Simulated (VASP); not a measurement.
# IO (rock salt type) (Fm-3m) in VASP: notebook, part 2 of 2

VASP 6.6.1. The steps go on from the part before.

### 3 Single point, r2SCAN

This run uses another cell than the first one, of 19.19 Å³/atom.

Contents of POSCAR:

```
IO
1.0
    0.0000000000      2.6774892960      2.6774892960
    2.6774892960      0.0000000000      2.6774892960
    2.6774892960      2.6774892960      0.0000000000
I O
1 1
Direct
    0.0000000000      0.0000000000      0.0000000000
    0.5000000000      0.5000000000      0.5000000000
```

Contents of INCAR.step1:

```
SYSTEM = IO
PREC = Accurate
ENCUT = 660
ISMEAR = -1
SIGMA = 0.1
LREAL = .False.
LASPH = .True.
NELM = 120
NBANDS = 14
GGA = PE
ALGO = Normal
EDIFF = 1E-5
LWAVE = .True.
LCHARG = .False.
GGA_COMPAT = .False.
```

Contents of INCAR.step2:

```
SYSTEM = IO
PREC = Accurate
ENCUT = 660
EDIFF = 1E-6
ISMEAR = -1
SIGMA = 0.1
LREAL = .False.
LASPH = .True.
NELM = 120
ALGO = Normal
ISIF = 2
LWAVE = .False.
LCHARG = .True.
METAGGA = R2SCAN
LMIXTAU = .True.
LELF = .True.
LVHAR = .True.
NBANDS = 14
ISTART = 1
GGA_COMPAT = .False.
```

Contents of KPOINTS:

```
regular mesh
0
Gamma
  11 11 11
  0 0 0
```

Potentials or basis: VASP PAW PBE potentials, release 64 (I, O).

Run with:

```sh
> cat potpaw_PBE.64/I/POTCAR potpaw_PBE.64/O/POTCAR > POTCAR
> cp INCAR.step1 INCAR
> mpirun -np 1 vasp_std > vasp.out
> cp INCAR.step2 INCAR
> mpirun -np 1 vasp_std > vasp.out
```

OUTCAR:

```text
SYSTEM = IO
   PREC = Accurate
   ENCUT = 660
   EDIFF = 1E-6
   ISMEAR = -1
   LREAL = .False.
   LASPH = .True.
   NELM = 120
   ISIF = 2
   METAGGA = R2SCAN
   ISTART = 1

 ion  position               nearest neighbor table
   1  0.000  0.000  0.000-   2 2.68   2 2.68   2 2.68   2 2.68   2 2.68   2 2.68
   2  0.500  0.500  0.500-   1 2.68   1 2.68   1 2.68   1 2.68   1 2.68   1 2.68

  LATTYP: Found a face centered cubic cell.
 ALAT       =     5.3549785920

  Lattice vectors:

 A1 = (   0.0000000000,   2.6774892960,   2.6774892960)
 A2 = (   2.6774892960,   0.0000000000,   2.6774892960)
 A3 = (   2.6774892960,   2.6774892960,   0.0000000000)

Analysis of symmetry for initial positions (statically):
=====================================================================
 Subroutine PRICEL returns:
 Original cell was already a primitive cell.

 Routine SETGRP: Setting up the symmetry group for a
 face centered cubic supercell.

 Subroutine GETGRP returns: Found 48 space group operations
 (whereof 48 operations were pure point group operations)
[... 175 lines left out ...]
      4       2.0835      2.00000
      5       2.0835      2.00000
      6       6.6240      0.00040
      7       6.6240      0.00040
      8       6.6240      0.00040
      9      14.3954      0.00000
     10      14.3954      0.00000
     11      14.3954      0.00000
     12      15.5440      0.00000
     13      17.2111      0.00000
     14      17.5704      0.00000
[... 377 lines left out ...]
      1     -13.3373      2.00000
      2      -7.6050      2.00000
      3       1.1395      2.00000
      4       2.6813      2.00000
      5       2.8641      2.00000
      6       3.7676      2.00000
      7       4.9115      1.99964
      8       6.5071      0.00129
      9      13.8096      0.00000
     10      15.6261      0.00000
     11      15.8365      0.00000
     12      17.9273      0.00000
     13      19.4495      0.00000
     14      20.5165      0.00000

 [... further k-points ...]

------------------------ aborting loop because EDIFF is reached ----------------------------------------

  FORCE on cell =-STRESS in cart. coord.  units (eV):
  Direction    XX          YY          ZZ          XY          YZ          ZX
  --------------------------------------------------------------------------------------
  -------------------------------------------------------------------------------------
  Total       -0.4918714     -0.4918714     -0.4918714     -0.0000000      0.0000000      0.0000000
  in kB      -20.5281088    -20.5281088    -20.5281088     -0.0000000      0.0000000      0.0000000
  external PRESSURE =     -20.5281088 kB  Pullay stress =       0.0000000 kB

 VOLUME and BASIS-vectors are now :
 -----------------------------------------------------------------------------
  energy-cutoff  :      660.00
  volume of cell :       38.39
      direct lattice vectors                 reciprocal lattice vectors
     0.000000000  2.677489296  2.677489296    -0.186742110  0.186742110  0.186742110
     2.677489296  0.000000000  2.677489296     0.186742110 -0.186742110  0.186742110
     2.677489296  2.677489296  0.000000000     0.186742110  0.186742110 -0.186742110

 POSITION                                       TOTAL-FORCE (eV/Angst)
 -----------------------------------------------------------------------------------
      0.00000      0.00000      0.00000        -0.000000     -0.000000     -0.000000
      2.67749      2.67749      2.67749         0.000000      0.000000      0.000000
 -----------------------------------------------------------------------------------
    total drift:                                0.000000     -0.000000      0.000000

  FREE ENERGIE OF THE ION-ELECTRON SYSTEM (eV)
  ---------------------------------------------------
  free  energy   TOTEN  =       -28.5512879390 eV

  energy  without entropy=      -28.4915891551  energy(sigma->0) =      -28.52143855
```

OUTCAR.step1:

```text
SYSTEM = IO
   PREC = Accurate
   ENCUT = 660
   ISMEAR = -1
   LREAL = .False.
   LASPH = .True.
[... 628 lines left out ...]
      0.00000      0.00000      0.00000         0.000000     -0.000000     -0.000000
      2.67749      2.67749      2.67749         0.000000      0.000000      0.000000
 -----------------------------------------------------------------------------------
    total drift:                                0.000000     -0.000000      0.000000

  FREE ENERGIE OF THE ION-ELECTRON SYSTEM (eV)
  ---------------------------------------------------
  free  energy   TOTEN  =        -4.8790338583 eV

  energy  without entropy=       -4.8167462283  energy(sigma->0) =       -4.84789004
```

OSZICAR.step1:

```text
N       E                     dE             d eps       ncg     rms          rms(c)
DAV:   1     0.567354865207E+02    0.56735E+02   -0.64451E+03  1568   0.931E+02
DAV:   2    -0.301008368145E+01   -0.59746E+02   -0.56389E+02  2070   0.177E+02
DAV:   3    -0.617519324119E+01   -0.31651E+01   -0.31301E+01  2000   0.382E+01
DAV:   4    -0.619672917713E+01   -0.21536E-01   -0.21532E-01  1814   0.385E+00
DAV:   5    -0.619696876276E+01   -0.23959E-03   -0.23958E-03  1976   0.405E-01    0.100E+01
DAV:   6    -0.590701161911E+01    0.28996E+00   -0.29255E+01  1580   0.228E+01    0.936E+00
DAV:   7    -0.487707665483E+01    0.10299E+01   -0.55392E+00  1670   0.108E+01    0.628E+00
DAV:   8    -0.489956530870E+01   -0.22489E-01   -0.15139E-01  1586   0.305E+00    0.597E+00
DAV:   9    -0.506527572859E+01   -0.16571E+00   -0.43886E-01  1622   0.430E+00    0.151E+01
DAV:  10    -0.490757771094E+01    0.15770E+00   -0.14303E+00  1646   0.874E+00    0.617E+00
DAV:  11    -0.488059502512E+01    0.26983E-01   -0.83909E-02  1604   0.239E+00    0.204E+00
DAV:  12    -0.487936236094E+01    0.12327E-02   -0.60309E-03  1724   0.544E-01    0.738E-01
DAV:  13    -0.487903738517E+01    0.32498E-03   -0.13313E-03  1916   0.240E-01    0.123E-01
DAV:  14    -0.487910876037E+01   -0.71375E-04   -0.65611E-04  1706   0.173E-01    0.319E-01
DAV:  15    -0.487903823917E+01    0.70521E-04   -0.20399E-04  1586   0.101E-01    0.809E-02
DAV:  16    -0.487903385832E+01    0.43809E-05   -0.15608E-05   862   0.261E-02
   1 F= -.48790339E+01 E0= -.48478900E+01  d E =-.622876E-01
```

Run time: 2.6 min. Hardware: 1 thread of Intel Xeon 8481C, shared host; peak memory 0.21 GiB.

What came out:

- Free energy: -28.5513 eV
- Pressure: -2.1 GPa
- Band gap on the k mesh: zero (an odd number of electrons rules out a gap without spin polarisation)

Levels at points of the mesh, in eV from the Fermi level:
```csv
k point,band 2,band 3,band 4,band 5,band 6,band 7,band 8,band 9,band 10,band 11
"(0.00, 0.00, 0.00)",-12.98,-3.69,-3.69,-3.69,0.85,0.85,0.85,8.62,8.62,8.62
```

Caveat: the PAW data sets were made with another functional, which shifts forces and pressure a little; spin-orbit coupling is left out, which moves the levels of the heavy elements; an odd number of electrons without spin polarisation forces a metal; a magnetic or distorted state may lie lower.

### 4 Single point, PBE

This run uses another cell than the first one, of 19.00 Å³/atom.

Contents of INCAR:

```
PREC     = Accurate       # precision mode
ENCUT    = 520            # plane-wave cutoff, eV
EDIFF    = 1E-7           # SCF threshold, eV
ISMEAR   = -1             # smearing method
SIGMA    = 0.06122561905347299 # smearing width, eV
LREAL    = False          # projectors in reciprocal space
LASPH    = True           # aspherical terms in the spheres
NELM     = 60             # most SCF steps
ALGO     = Normal         # electronic algorithm
ISIF     = 2              # what is computed and relaxed
LWAVE    = False          # write WAVECAR
LCHARG   = False          # write CHGCAR
GGA      = PE             # functional
NBANDS   = 14             # bands
```

Contents of KPOINTS:

```
Automatic mesh
0
Gamma
  35 35 35
```

Contents of POSCAR:

```
IO
1.0
    0.0000000000      2.6686233725      2.6686233725
    2.6686233725      0.0000000000      2.6686233725
    2.6686233725      2.6686233725      0.0000000000
I O
1 1
Direct
    0.0000000000      0.0000000000      0.0000000000
    0.5000000000      0.5000000000      0.5000000000
```

Run with:

```sh
> cat potpaw_PBE.64/I/POTCAR potpaw_PBE.64/O/POTCAR > POTCAR
> mpirun -np 1 vasp_std > vasp.out
```

It took 15 min on 1 thread of Oxide Virtual Turin-like, shared host; peak memory 0.6 GiB.

It converged, with:

| Property | Result |
| --- | --- |
| Free energy | -4.8597 eV |
| Pressure | -0.2 GPa |
| Band gap on the k mesh | zero (an odd number of electrons rules out a gap without spin polarisation) |

Levels at points of the mesh, in eV from the Fermi level:
| k point | band 4 | band 5 | band 6 | band 7 | band 8 | band 9 |
| --- | --- | --- | --- | --- | --- | --- |
| (0.00, 0.00, 0.00) | -3.57 | -3.57 | 0.85 | 0.85 | 0.85 | 8.03 |

Caveat: spin-orbit coupling is left out, which moves the levels of the heavy elements; an odd number of electrons without spin polarisation forces a metal; a magnetic or distorted state may lie lower.

### 5 Single point, PBE

This run uses another cell than the first one, of 19.38 Å³/atom.

Contents of INCAR:

```
SYSTEM = IO
PREC     = Accurate       ! precision mode
ENCUT    = 520            ! plane-wave cutoff, eV
EDIFF    = 1E-7           ! SCF threshold, eV
ISMEAR   = -1             ! smearing method
SIGMA    = 0.06122561905347299 ! smearing width, eV
LREAL    = .FALSE.        ! projectors in reciprocal space
LASPH    = .TRUE.         ! aspherical terms in the spheres
NELM     = 100            ! most SCF steps
ALGO     = Normal         ! electronic algorithm
ISIF     = 2              ! what is computed and relaxed
LWAVE    = .FALSE.        ! write WAVECAR
LCHARG   = .FALSE.        ! write CHGCAR
GGA      = PE             ! functional
NBANDS   = 14             ! bands
```

Contents of KPOINTS:

```
Automatic mesh
0
G
  35 35 35
  0 0 0
```

Contents of POSCAR:

```
IO
1.0
    0.0000000000      2.6862968900      2.6862968900
    2.6862968900      0.0000000000      2.6862968900
    2.6862968900      2.6862968900      0.0000000000
I O
1 1
Direct
    0.0000000000      0.0000000000      0.0000000000
    0.5000000000      0.5000000000      0.5000000000
```

Potentials or basis: VASP PAW PBE potentials, release 64 (I, O).

Run with:

```sh
> cat potpaw_PBE.64/I/POTCAR potpaw_PBE.64/O/POTCAR > POTCAR
> mpirun -np 1 vasp_std > vasp.out
```

OUTCAR:

```text
SYSTEM = IO
   PREC = Accurate
   ENCUT = 520
   EDIFF = 1E-7
   ISMEAR = -1
   LREAL = .FALSE.
   LASPH = .TRUE.
   NELM = 100
   ISIF = 2
   GGA = PE

 ion  position               nearest neighbor table
   1  0.000  0.000  0.000-   2 2.69   2 2.69   2 2.69   2 2.69   2 2.69   2 2.69
   2  0.500  0.500  0.500-   1 2.69   1 2.69   1 2.69   1 2.69   1 2.69   1 2.69

  LATTYP: Found a face centered cubic cell.
 ALAT       =     5.3725937800

  Lattice vectors:

 A1 = (   0.0000000000,   2.6862968900,   2.6862968900)
 A2 = (   2.6862968900,   0.0000000000,   2.6862968900)
 A3 = (   2.6862968900,   2.6862968900,   0.0000000000)

Analysis of symmetry for initial positions (statically):
=====================================================================
 Subroutine PRICEL returns:
 Original cell was already a primitive cell.

 Routine SETGRP: Setting up the symmetry group for a
 face centered cubic supercell.

 Subroutine GETGRP returns: Found 48 space group operations
 (whereof 48 operations were pure point group operations)
 out of a pool of 48 trial point group operations.

The static configuration has the point symmetry O_h .

[... 173 lines left out ...]
      6       6.6681      0.00000
      7       6.6681      0.00000
      8       6.6681      0.00000
      9      13.9355      0.00000
     10      13.9355      0.00000
     11      13.9355      0.00000
     12      14.5889      0.00000
     13      16.6475      0.00000
     14      16.9950      0.00000
[... 377 lines left out ...]
      1     -12.3616      2.00000
      2      -6.7950      2.00000
      3       2.3454      2.00000
      4       2.3902      2.00000
      5       2.6080      2.00000
      6       5.5825      1.97663
      7       6.1648      0.01244
      8       6.2788      0.00194
      9      13.2102      0.00000
     10      14.4210      0.00000
     11      14.6205      0.00000
     12      15.9228      0.00000
     13      17.5723      0.00000
     14      17.6937      0.00000

 [... further k-points ...]

------------------------ aborting loop because EDIFF is reached ----------------------------------------

  FORCE on cell =-STRESS in cart. coord.  units (eV):
  Direction    XX          YY          ZZ          XY          YZ          ZX
  --------------------------------------------------------------------------------------
  -------------------------------------------------------------------------------------
  Total       -0.3907109     -0.3907109     -0.3907109      0.0000000      0.0000000     -0.0000000
  in kB      -16.1463390    -16.1463390    -16.1463390      0.0000000      0.0000000     -0.0000000
  external PRESSURE =     -16.1463390 kB  Pullay stress =       0.0000000 kB

 VOLUME and BASIS-vectors are now :
 -----------------------------------------------------------------------------
  energy-cutoff  :      520.00
  volume of cell :       38.77
      direct lattice vectors                 reciprocal lattice vectors
     0.000000000  2.686296890  2.686296890    -0.186129836  0.186129836  0.186129836
     2.686296890  0.000000000  2.686296890     0.186129836 -0.186129836  0.186129836
     2.686296890  2.686296890  0.000000000     0.186129836  0.186129836 -0.186129836

 POSITION                                       TOTAL-FORCE (eV/Angst)
 -----------------------------------------------------------------------------------
      0.00000      0.00000      0.00000         0.000000      0.000000      0.000000
      2.68630      2.68630      2.68630        -0.000000     -0.000000     -0.000000
 -----------------------------------------------------------------------------------
    total drift:                                0.000000      0.000000      0.000000

  FREE ENERGIE OF THE ION-ELECTRON SYSTEM (eV)
  ---------------------------------------------------
  free  energy   TOTEN  =        -4.8557243846 eV

  energy  without entropy=       -4.8327043176  energy(sigma->0) =       -4.84421435
```

stdout:

```text
POSCAR found type information on POSCAR I O
 POSCAR found :  2 types and       2 ions
 scaLAPACK will be used
 LDA part: xc-table for (Slater+PW92), standard interpolation
 POSCAR, INCAR and KPOINTS ok, starting setup
 FFT: planning ... GRIDC
 FFT: planning ... GRID_SOFT
 FFT: planning ... GRID
 WAVECAR not read
 entering main loop
```

It took 14 min on 1 thread of Oxide Virtual Turin-like, shared host; peak memory 0.6 GiB.

Results:

```
Free energy            : -4.8557 eV
Pressure               : -1.6 GPa
Band gap on the k mesh : zero (an odd number of electrons rules out a gap without spin polarisation)
```

Caveat: spin-orbit coupling is left out, which moves the levels of the heavy elements; an odd number of electrons without spin polarisation forces a metal; a magnetic or distorted state may lie lower.

### 6 The runs side by side

| level | cell | k mesh | cutoff (eV) | smearing | gap on the mesh (eV) | pressure (GPa) |
| --- | --- | --- | --- | --- | --- | --- |
| r2SCAN | a = 3.710 Å, angles 60.0°, 2 atoms | 11 × 11 × 11 | 660 | fermi-dirac 0.1 eV | none | 3.2 |
| r2SCAN | a = 3.787 Å, angles 60.0°, 2 atoms | 11 × 11 × 11 | 660 | fermi-dirac 0.1 eV | none | -2.1 |
| PBE | a = 3.774 Å, angles 60.0°, 2 atoms | 35 × 35 × 35 | 520 | fermi-dirac 0.0612256 eV | none | -0.2 |
| PBE | a = 3.799 Å, angles 60.0°, 2 atoms | 35 × 35 × 35 | 520 | fermi-dirac 0.0612256 eV | none | -1.6 |

Alike in all rows: task single point; potentials or basis VASP PAW PBE potentials, release 64 (I, O); no spin polarisation.

Caveats: spin-orbit coupling is left out, which moves the levels of the heavy elements; an odd number of electrons without spin polarisation forces a metal; a magnetic or distorted state may lie lower; the PAW data sets were made with another functional, which shifts forces and pressure a little (at least some runs); the cell stands under pressure (at least some runs).

Absolute energies hang on the potentials; compare differences alone.
